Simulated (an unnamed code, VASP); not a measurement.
CoSi in VASP and in the unnamed code

```
Co Si
1.0
     4.43200    0.00000    0.00000
     0.00000    4.43200    0.00000
     0.00000    0.00000    4.43200
Co Si
4 4
Direct
  0.14482 0.14482 0.14482
  0.35518 0.85518 0.64482
  0.64482 0.35518 0.85518
  0.85518 0.64482 0.35518
  0.84314 0.84314 0.84314
  0.65686 0.15686 0.34314
  0.34314 0.65686 0.15686
  0.15686 0.34314 0.65686
```

Alike in both runs: functional PBE; k mesh 8 × 8 × 8; occupations gaussian, width 0.3 eV; no spin polarisation.

The unnamed code relaxed the structure, and its values are those at the end. VASP's run is a single point on that final structure, the one shown.

```csv
,VASP,unnamed code
version,VASP 6.6.1,unnamed code
potentials or method,"VASP PAW PBE potentials, release 64 (Co, Si)","scalar-relativistic, plane waves, PAW"
plane-wave cutoff (eV),600,420
valence electrons in the cell,52,84
```

|  | VASP | unnamed code | unnamed code less VASP |
| --- | --- | --- | --- |
| gap on the k mesh at the Fermi level (eV) | none | none | - |
| pressure (GPa) | -0.1 | 0.0 | +0.12 |

A gap of «none» marks a metal or a gap that the smearing closes. With one functional, cell and mesh, what is left measures potentials, basis and numerics. VASP's potentials hold 52 valence electrons a cell and the unnamed code's 84, so a difference there can come from the potentials and not from the codes.

Cost of the runs:

|  | VASP | unnamed code |
| --- | --- | --- |
| wall time | not given | 35 s |
| run on | 1 core | 4 threads |
| processor | Intel Xeon 8259CL | AMD EPYC 7R43 (Zen 3) |
| launch command | `mpirun -np 1 vasp_std > vasp.out` | `dft run input.yaml --threads 4 --pin off --max-ram 10240MiB --backend cpu --events-out ev --progress --plain --runs-dir out` |

Each run was timed once on a host shared with other jobs, which can slow it. The unnamed code's time covers its whole relaxation, of 7 steps. The unnamed code was a development build. These times show the scale of the cost.
